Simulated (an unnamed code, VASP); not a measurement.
## One calculation of P, two programs

POSCAR

```
P
1.0
    2.5585688000      0.0000000000      0.0000000000
    0.0000000000      2.5585688000      0.0000000000
    0.0000000000      0.0000000000      2.5585688000
P
1
Direct
    0.0000000000      0.0000000000      0.0000000000
```

File INCAR.step1:

```
PREC = Accurate ; ENCUT = 550
ISMEAR = 0 ; SIGMA = 0.1
LREAL = False ; LASPH = True
NELM = 120 ; NBANDS = 8
GGA = PE ; ALGO = Normal
EDIFF = 1E-5 ; LWAVE = True
LCHARG = False ; GGA_COMPAT = False
```

INCAR.step2

```
PREC = Accurate ; ENCUT = 550
EDIFF = 1E-6 ; ISMEAR = 0
SIGMA = 0.1 ; LREAL = False
LASPH = True ; NELM = 120
ALGO = Normal ; ISIF = 2
LWAVE = False ; LCHARG = False
METAGGA = R2SCAN ; LMIXTAU = True
LUSE_VDW = True ; IVDW_NL = 2
BPARAM = 11.95 ; CPARAM = 0.0093
NBANDS = 8 ; ISTART = 1
GGA_COMPAT = False
```

Contents of KPOINTS:

```
regular mesh
0
Gamma
  8 8 8
```

Input for the unnamed code:

```yaml
crystal:
  lattice:
    - [2.5585688, 0.0, 0.0]
    - [0.0, 2.5585688, 0.0]
    - [0.0, 0.0, 2.5585688]
  atoms:
    - { symbol: P, position: [0.0, 0.0, 0.0] }
basis:
  ecutwfc: 500
kpoints:
  mp_grid: { grid: [8, 8, 8] }
hamiltonian:
  xc: r2scan
  dispersion: rvv10
  pseudopotentials: { kind: paw }
scf:
  occupations: { method: gaussian, width: 0.1 }
output:
  forces: true
  stress: true
  eigenvalues: true
```

Alike in both runs: task single point; functional r2SCAN; dispersion rVV10; k mesh 8 × 8 × 8; occupations gaussian, width 0.1 eV; no spin polarisation.

|  | VASP | unnamed code |
| --- | --- | --- |
| version | VASP 6.6.1 | unnamed code |
| potentials or method | VASP PAW PBE potentials, release 64 (P) | scalar-relativistic, plane waves, PAW |
| plane-wave cutoff (eV) | 550 | 500 |
| valence electrons in the cell | 5 | 5 |

The unnamed code gave:

* gap on the k mesh at the Fermi level (eV): none
* pressure (GPa): -13.9

Task: Which values does VASP return?

Result: gap on the k mesh at the Fermi level (eV): none; pressure (GPa): -14.0.

VASP's potentials were made for PBE, not for r2SCAN. A gap of «none» marks a metal or a gap that the smearing closes.

Cost of the runs:

- unnamed code: 4.6 s of wall time on 1 thread of an AMD EPYC (Zen 3), started by `dft run input.yaml --threads 1 --pin off --max-ram 3072MiB --backend cpu --events-out ev --progress --plain --runs-dir out`.

Each run was timed once on a shared host, so it is rough. A time includes anything else that the run computed. The unnamed code was a development build.
